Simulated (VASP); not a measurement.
# LaPRuO (P4/nmm) in VASP: single point with LDA

Aim: the single point of LaPRuO with LDA.

Program: VASP 6.6.1. These are calculated values, not measurements. Logs are shortened: lines on timing, memory, paths and dates and some standing lists are left out, and cuts for length are marked.

## (1) The cell of the first run

It takes space group P4/nmm (No. 129, tetragonal). Conventional cell: a = 3.996 Å, b = 3.996 Å, c = 8.276 Å, α = 90.00°, β = 90.00°, γ = 90.00°. La (site symmetry 4mm) has 4 O at 2.34 Å within 3.1 Å. P (site symmetry 4mm) has 4 Ru at 2.30 Å within 3.0 Å. Ru (site symmetry -4m2) has 4 P at 2.30 Å and 4 Ru at 2.83 Å within 3.0 Å. Within 3.1 Å of O (site symmetry -4m2) lie 4 La at 2.34 Å and 4 O at 2.83 Å.

## (2) Single point, LDA

Contents of INCAR:

```
PREC = Accurate
ENCUT = 520
EDIFF = 1E-7
ISMEAR = 0
SIGMA = 0.1
LREAL = False
LASPH = True
NELM = 60
ALGO = Normal
ISIF = 2
LWAVE = False
LCHARG = False
NBANDS = 46
```

Contents of KPOINTS:

```
regular mesh
0
Gamma
  10 10 4
```

Contents of POSCAR:

```
LaPRuO
1.0
    3.9961306200      0.0000000000      0.0000000000
    0.0000000000      3.9961306200      0.0000000000
    0.0000000000      0.0000000000      8.2755724956
La P Ru O
2 2 2 2
Direct
    0.0000000000      0.5000000000      0.8537493462
    0.5000000000      0.0000000000      0.1462506538
    0.5000000000      0.0000000000      0.6379630593
    0.0000000000      0.5000000000      0.3620369407
    0.0000000000      0.0000000000      0.5000000000
    0.5000000000      0.5000000000      0.5000000000
    0.5000000000      0.5000000000      0.0000000000
    0.0000000000      0.0000000000      0.0000000000
```

Potentials or basis: VASP PAW LDA potentials, release 64 (La, P, Ru_pv, O).

Command:

```sh
cat potpaw_LDA.64/La/POTCAR potpaw_LDA.64/P/POTCAR potpaw_LDA.64/Ru_pv/POTCAR potpaw_LDA.64/O/POTCAR > POTCAR
mpirun -np 1 vasp_std > vasp.out
```

OUTCAR:

```text
PREC = Accurate
   ENCUT = 520
   EDIFF = 1E-7
   ISMEAR = 0
   LREAL = False
   LASPH = True
   NELM = 60
   ISIF = 2

 ion  position               nearest neighbor table
   1  0.000  0.500  0.854-   7 2.34   8 2.34   8 2.34   7 2.34
   2  0.500  0.000  0.146-   7 2.34   8 2.34   7 2.34   8 2.34
   3  0.500  0.000  0.638-   5 2.30   6 2.30   6 2.30   5 2.30
   4  0.000  0.500  0.362-   5 2.30   6 2.30   5 2.30   6 2.30
   5  0.000  0.000  0.500-   3 2.30   4 2.30   4 2.30   3 2.30   6 2.83   6 2.83   6 2.83   6 2.83

   6  0.500  0.500  0.500-   3 2.30   4 2.30   3 2.30   4 2.30   5 2.83   5 2.83   5 2.83   5 2.83

   7  0.500  0.500  0.000-   1 2.34   2 2.34   2 2.34   1 2.34
   8  0.000  0.000  0.000-   1 2.34   2 2.34   1 2.34   2 2.34

  LATTYP: Found a simple tetragonal cell.
 ALAT       =     3.9961306200
 C/A-ratio  =     2.0708963952

  Lattice vectors:

 A1 = (   3.9961306200,   0.0000000000,   0.0000000000)
 A2 = (   0.0000000000,   3.9961306200,   0.0000000000)
 A3 = (   0.0000000000,   0.0000000000,   8.2755724956)

Analysis of symmetry for initial positions (statically):
=====================================================================
 Subroutine PRICEL returns:
 Original cell was already a primitive cell.

 Routine SETGRP: Setting up the symmetry group for a
 simple tetragonal supercell.

 Subroutine GETGRP returns: Found 16 space group operations
 (whereof  8 operations were pure point group operations)
 out of a pool of 16 trial point group operations.

The static configuration has the point symmetry D_2d.
 The point group associated with its full space group is D_4h.

Analysis of symmetry for dynamics (positions and initial velocities):
=====================================================================
 Subroutine PRICEL returns:
 Original cell was already a primitive cell.

 Routine SETGRP: Setting up the symmetry group for a
 simple tetragonal supercell.

 Subroutine GETGRP returns: Found 16 space group operations
 (whereof  8 operations were pure point group operations)
 out of a pool of 16 trial point group operations.

The dynamic configuration has the point symmetry D_2d.
 The point group associated with its full space group is D_4h.

 Subroutine INISYM returns: Found 16 space group operations
 (whereof  8 operations are pure point group operations),
 and found     1 'primitive' translations

----------------------------------------------------------------------------------------

                                     Primitive cell

  volume of cell :     132.1531

  direct lattice vectors                    reciprocal lattice vectors
     3.996130620  0.000000000  0.000000000     0.250242070  0.000000000  0.000000000
     0.000000000  3.996130620  0.000000000     0.000000000  0.250242070  0.000000000
     0.000000000  0.000000000  8.275572496     0.000000000  0.000000000  0.120837561

  length of vectors
     3.996130620  3.996130620  8.275572496     0.250242070  0.250242070  0.120837561

  position of ions in fractional coordinates (direct lattice)
     0.000000000  0.500000000  0.853749346
     0.500000000  0.000000000  0.146250654
     0.500000000  0.000000000  0.637963059
     0.000000000  0.500000000  0.362036941
     0.000000000  0.000000000  0.500000000
     0.500000000  0.500000000  0.500000000
     0.500000000  0.500000000  0.000000000
     0.000000000  0.000000000  0.000000000

  ion indices of the primitive-cell ions
   primitive index   ion index
                 1           1
                 2           2
                 3           3
                 4           4
                 5           5
                 6           6
                 7           7
                 8           8

----------------------------------------------------------------------------------------

 KPOINTS: regular mesh

Automatic generation of k-mesh.
 Grid dimensions read from file:
 generate k-points for:   10   10    4

 Generating k-lattice:

  Cartesian coordinates                     Fractional coordinates (reciprocal lattice)
     0.025024207  0.000000000  0.000000000     0.100000000  0.000000000  0.000000000
     0.000000000  0.025024207  0.000000000     0.000000000  0.100000000  0.000000000
     0.000000000  0.000000000  0.030209390     0.000000000  0.000000000  0.250000000

  Length of vectors
     0.025024207  0.025024207  0.030209390

  Shift w.r.t. Gamma in fractional coordinates (k-lattice)
     0.000000000  0.000000000  0.000000000

 Subroutine IBZKPT returns following result:
 ===========================================

 Found     63 irreducible k-points:

 Following reciprocal coordinates:
            Coordinates               Weight
  0.000000  0.000000  0.000000      1.000000
  0.100000  0.000000  0.000000      4.000000
  0.200000  0.000000  0.000000      4.000000
  0.300000  0.000000  0.000000      4.000000
  0.400000  0.000000  0.000000      4.000000
  0.500000  0.000000  0.000000      2.000000
[... 16 lines left out ...]
  0.100000  0.000000  0.250000      8.000000
  0.200000  0.000000  0.250000      8.000000
 [... further k-points ...]
   k-points           NKPTS =     63   k-points in BZ     NKDIM =     63   number of bands    NBANDS=     46
   number of dos      NEDOS =    301   number of ions     NIONS =      8
   total plane-waves  NPLWV =  57600
   dimension x,y,z NGX =    30 NGY =   30 NGZ =   64
   dimension x,y,z NGXF=    60 NGYF=   60 NGZF=  128
   ions per type =               2   2   2   2
   NGX,Y,Z   is equivalent  to a cutoff of  12.48, 12.48, 12.86 a.u.
   NGXF,Y,Z  is equivalent  to a cutoff of  24.96, 24.96, 25.71 a.u.
 SYSTEM =  unknown system
   PREC   = accura    normal or accurate (medium, high low for compatibility)
   ISTART =      0    job   : 0-new  1-cont  2-samecut
   ICHARG =      2    charge: 1-file 2-atom 10-const
   ISPIN  =      1    spin polarized calculation?
   LNONCOLLINEAR =      F non collinear calculations
   LSORBIT =      F    spin-orbit coupling
   LASPH  =      T    aspherical Exc in radial PAW
   ENCUT  =  520.0 eV  38.22 Ry    6.18 a.u.   7.43  7.43 15.39*2*pi/ulx,y,z
   NELM   =     60;   NELMIN=  2; NELMDL= -5     # of ELM steps
   EDIFF  = 0.1E-06   stopping-criterion for ELM
   LREAL  =      F    real-space projection
   EDIFFG = 0.1E-05   stopping-criterion for IOM
   NSW    =      0    number of steps for IOM
   IBRION =     -1    ionic relax: 0-MD 1-quasi-New 2-CG
   NFREE  =      0    steps in history (QN), initial steepest desc. (CG)
   ISIF   =      2    stress and relaxation
   ISYM   =      2    0-nonsym 1-usesym 2-fastsym
   POTIM  = 0.5000    time-step for ionic-motion
   TEBEG  =    0.0;   TEEND  =   0.0 temperature during run
   PSTRESS=    0.0 pullay stress
   NELECT =      72.0000    total number of electrons
   NUPDOWN=      -1.0000    fix difference up-down
   EMIN   =  10.00;   EMAX   =-10.00  energy-range for DOS
   EFERMI =   0.00;   METHOD = LEGACY
   ISMEAR =     0;   SIGMA  =   0.10  broadening in eV -4-tet -1-fermi 0-gaus
   EFERMI_NEDOS =   21; number of points for ismear=-14 and -15
   IALGO  =     38    algorithm
   IMIX   =      4    mixing-type and parameters
     AMIX     =   0.40;   BMIX     =  1.00
     AMIX_MAG =   1.60;   BMIX_MAG =  1.00
  volume/ion in A,a.u.               =      16.52       111.48
  Fermi-wavevector in a.u.,A,eV,Ry     =   1.337088  2.526729 24.324540  1.787803
  Thomas-Fermi vector in A             =   2.465664
   LORBIT       =      0    0 simple, 1 ext, 2 COOP (PROOUT), +10 PAW based schemes
   GGA     = CA    functional components
   LHFCALC =     F    Hartree Fock is set to
   AEXX    =    0.0000 exact exchange contribution
   IVDW    =     0    specifies the selected vdW correction
   LEPSILON=     F    determine dielectric tensor
   LRPA    =     F    only Hartree local field effects (RPA)
 non-spin polarized calculation
 Gauss-broadening in eV      SIGMA  =   0.10
  energy-cutoff  :      520.00
  volume of cell :      132.15
 maximum number of plane-waves:      3606
 NGX is ok and might be reduce to    30
   NGX = 15   NGY = 15   NGZ = 31

 number of electron      71.9999980 magnetization

 Free energy of the ion-electron system (eV)
  ---------------------------------------------------
  ext. energy  EPLUGINS =         0.00000000
  ---------------------------------------------------
  free energy    TOTEN  =       -73.04070889 eV

  energy without entropy =      -73.02653598  energy(sigma->0) =      -73.03362243

 E-fermi :   9.0662     XC(G=0): -11.5962

 val. band max:        9.0590935014   @ k =   0.1000   0.0000   0.5000
 cond. band min:       9.0725649755   @ k =   0.1000   0.1000   0.2500
 fundamental gap:      0.0134714740
 Fermi energy:         9.0661921610

 k-point     1 :       0.0000    0.0000    0.0000
  band No.  band energies     occupation
      1     -33.4331      2.00000
      2     -33.4331      2.00000
      3     -33.0996      2.00000
      4     -33.0996      2.00000
      5     -33.0398      2.00000
      6     -32.9529      2.00000
[... 38 lines left out ...]
     45      12.3183      0.00000
     46      12.3624      0.00000

 k-point     2 :       0.1000    0.0000    0.0000
  band No.  band energies     occupation
      1     -33.4261      2.00000
      2     -33.4251      2.00000
      3     -33.1089      2.00000
      4     -33.1079      2.00000
      5     -33.0375      2.00000
      6     -32.9549      2.00000
[... 38 lines left out ...]
     45      12.2716      0.00000
     46      12.3412      0.00000

 k-point     3 :       0.2000    0.0000    0.0000
  band No.  band energies     occupation
      1     -33.4054      2.00000
      2     -33.4018      2.00000
      3     -33.1358      2.00000
      4     -33.1320      2.00000
      5     -33.0310      2.00000
      6     -32.9607      2.00000
[... 1018 lines left out ...]
     45      12.3662      0.00000
     46      12.3909      0.00000

 k-point    24 :       0.2000    0.0000    0.2500
  band No.  band energies     occupation
      1     -33.4054      2.00000
      2     -33.4018      2.00000
      3     -33.1358      2.00000
      4     -33.1320      2.00000
      5     -33.0310      2.00000
      6     -32.9608      2.00000
[... 38 lines left out ...]
     45      12.3088      0.00000
     46      12.3730      0.00000

 [... further k-points ...]

------------------------ aborting loop because EDIFF is reached ----------------------------------------

  FORCE on cell =-STRESS in cart. coord.  units (eV):
  Direction    XX          YY          ZZ          XY          YZ          ZX
  --------------------------------------------------------------------------------------
  -------------------------------------------------------------------------------------
  Total        0.1247317      0.1247317      0.0069908      0.0000000      0.0000000     -0.0000000
  in kB        1.5122027      1.5122027      0.0847535      0.0000000      0.0000000     -0.0000000
  external PRESSURE =       1.0363863 kB  Pullay stress =       0.0000000 kB

 VOLUME and BASIS-vectors are now :
 -----------------------------------------------------------------------------
  energy-cutoff  :      520.00
  volume of cell :      132.15
      direct lattice vectors                 reciprocal lattice vectors
     3.996130620  0.000000000  0.000000000     0.250242070  0.000000000  0.000000000
     0.000000000  3.996130620  0.000000000     0.000000000  0.250242070  0.000000000
     0.000000000  0.000000000  8.275572496     0.000000000  0.000000000  0.120837561

 POSITION                                       TOTAL-FORCE (eV/Angst)
 -----------------------------------------------------------------------------------
      0.00000      1.99807      7.06526         0.000000     -0.000000     -0.018832
      1.99807      0.00000      1.21031         0.000000      0.000000      0.018832
      1.99807      0.00000      5.27951         0.000000     -0.000000      0.026386
      0.00000      1.99807      2.99606         0.000000      0.000000     -0.026386
      0.00000      0.00000      4.13779         0.000000      0.000000      0.000000
      1.99807      1.99807      4.13779        -0.000000     -0.000000      0.000000
      1.99807      1.99807      0.00000         0.000000      0.000000      0.000000
      0.00000      0.00000      0.00000         0.000000     -0.000000      0.000000
 -----------------------------------------------------------------------------------
    total drift:                                0.000000      0.000000      0.000000

  FREE ENERGIE OF THE ION-ELECTRON SYSTEM (eV)
  ---------------------------------------------------
  free  energy   TOTEN  =       -73.0407088855 eV

  energy  without entropy=      -73.0265359828  energy(sigma->0) =      -73.03362243
```

Wall time 10 min (1 thread of Intel Xeon Platinum 8259CL at 2.50GHz (Skylake/Cascade Lake), shared host); peak memory 0.47 GiB.

What came out:

```
Free energy            : -73.0407 eV
Pressure               : 0.1 GPa
Largest force          : 0.026 eV/Å
Band gap on the k mesh : zero (bands 36 and 37 overlap by 1.04 eV)
```

Forces on the atoms (eV/Å):
```
La   0.000  0.000 -0.019
La   0.000  0.000  0.019
P    0.000  0.000  0.026
P    0.000  0.000 -0.026
Ru   0.000  0.000  0.000
Ru   0.000  0.000  0.000
O    0.000  0.000  0.000
O    0.000  0.000  0.000
```

Stress tensor (GPa, compression positive):
```
0.15 0.00 0.00
0.00 0.15 0.00
0.00 0.00 0.01
```

Levels at points of the mesh, in eV from the Fermi level:
```
           k point  band 33  band 34  band 35  band 36  band 37  band 38  band 39  band 40
(0.00, 0.00, 0.00)    -0.19    -0.08     0.33     0.33     1.51     1.58     2.41     2.74
(0.50, 0.00, 0.00)    -2.09    -2.09    -0.85    -0.85     1.68     1.68     1.92     1.92
(0.50, 0.50, 0.00)    -1.82    -1.82    -0.77    -0.77    -0.71    -0.71     1.83     1.83
(0.00, 0.00, 0.50)    -0.20     0.11     0.32     0.32     1.16     1.58     1.83     2.90
(0.50, 0.00, 0.50)    -2.04    -2.04    -0.95    -0.95     1.86     1.86     2.09     2.09
(0.50, 0.50, 0.50)    -1.91    -1.91    -0.79    -0.79    -0.71    -0.71     1.83     1.83
```

Caveat: spin-orbit coupling is left out, which moves the levels of the heavy elements.
